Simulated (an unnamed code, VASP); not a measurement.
## Two plane-wave programs on MnRh

INCAR

```
SYSTEM = MnRh
PREC = Accurate
ENCUT = 520
EDIFF = 1E-6
ISMEAR = -1
SIGMA = 0.1
LREAL = .False.
LASPH = .True.
NELM = 150
ALGO = Normal
ISIF = 2
LWAVE = .False.
LCHARG = .False.
ISPIN = 2
MAGMOM = 4 0
LORBIT = 11
LMAXMIX = 4
GGA = CA
NBANDS = 25
```

Contents of KPOINTS:

```
Automatic mesh
0
Gamma
  5 5 5
  0 0 0
```

The input POSCAR:

```
MnRh
1.0
    3.0454900000     -0.0238500000      0.0069100000
   -0.0238500000      3.1141700000     -0.0266100000
    0.0069100000     -0.0266100000      3.0402100000
Mn Rh
1 1
Direct
    0.0019000000      0.9991000000      0.0053100000
    0.4871300000      0.5007600000      0.5052700000
```

Input for the unnamed code:

```yaml
crystal:
  lattice:
    - [3.04549, -0.02385, 0.00691]
    - [-0.02385, 3.11417, -0.02661]
    - [0.00691, -0.02661, 3.04021]
  atoms:
    - { symbol: Mn, position: [0.0019, 0.9991, 0.00531] }
    - { symbol: Rh, position: [0.48713, 0.50076, 0.50527] }
kpoints:
  mp_grid:
    grid: [5, 5, 5]
hamiltonian:
  xc: lda
magnetization:
  spin_polarized: true
  per_species:
    Mn: 4.0
scf:
  occupations:
    method: fermi_dirac
    width: 0.1
output:
  write_density: true
  stress: true
```

Alike in both runs: task single point; functional LDA; k mesh 5 × 5 × 5; occupations fermi-dirac, width 0.1 eV; collinear spin.

|  | VASP | unnamed code |
| --- | --- | --- |
| version | VASP 6.6.1 | unnamed code |
| potentials or method | VASP PAW LDA potentials, release 64 (Mn_pv, Rh_pv) | plane waves, PAW |
| plane-wave cutoff (eV) | 520 | 420 |
| valence electrons in the cell | 28 | 32 |

|  | VASP | unnamed code | unnamed code less VASP |
| --- | --- | --- | --- |
| pressure (GPa) | -19.9 | -19.7 | +0.23 |
| traceless stress, the component that is largest in VASP (GPa) | -1.68 | -1.72 | -0.045 |
| net moment per atom (μB) | 1.99 | 2.00 | +0.009 |
| size of the moment on the site where the two differ most (μB) | 3.39 | 3.41 | +0.019 |

LDA's correlation is that of Perdew and Zunger in VASP and of Perdew and Wang (1992) in the unnamed code. Site moments also hang on the region over which each program counts them. VASP's potentials hold 28 valence electrons a cell and the unnamed code's 32, so a difference there can come from the potentials and not from the codes.

The k mesh is coarse, so the values compare programs but aren't converged.
